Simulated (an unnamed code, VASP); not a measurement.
## One calculation of Mg3SiO, two programs

```
Si O Mg
1.0
     4.09823    0.00000    0.00000
     0.00000    4.09823    0.00000
     0.00000    0.00000    4.09823
Si O Mg
1 1 3
Direct
  0.00000 0.00000 0.00000
  0.50000 0.50000 0.50000
  0.50000 0.50000 0.00000
  0.50000 0.00000 0.50000
  0.00000 0.50000 0.50000
```

Alike in both runs: task single point; functional r2SCAN; k mesh 6 × 6 × 6; occupations fermi-dirac, width 0.02 eV; no spin polarisation.

|  | VASP | unnamed code |
| --- | --- | --- |
| version | VASP 6.6.1 | unnamed code |
| potentials or method | VASP PAW PBE potentials, release 64 (Si, O, Mg_sv) | plane waves, PAW |
| plane-wave cutoff (eV) | 920 | 500 |
| valence electrons in the cell | 40 | 40 |

```csv
,VASP,unnamed code,unnamed code less VASP
pressure (GPa),6.6,6.3,-0.23
```

VASP's potentials were made for PBE, not for r2SCAN.

How long it took:

- unnamed code: 2.6 s of wall time on 2 threads of an Arm Neoverse V2, started by `dft run input.yaml --threads 2 --pin off --max-ram 3686MiB --backend cpu --events-out ev --progress --plain --runs-dir out`.

Each time is that of a single run on a shared host, so it is rough. A run may also have computed things that aren't shown. The unnamed code was a development build. These times show the scale of the cost.
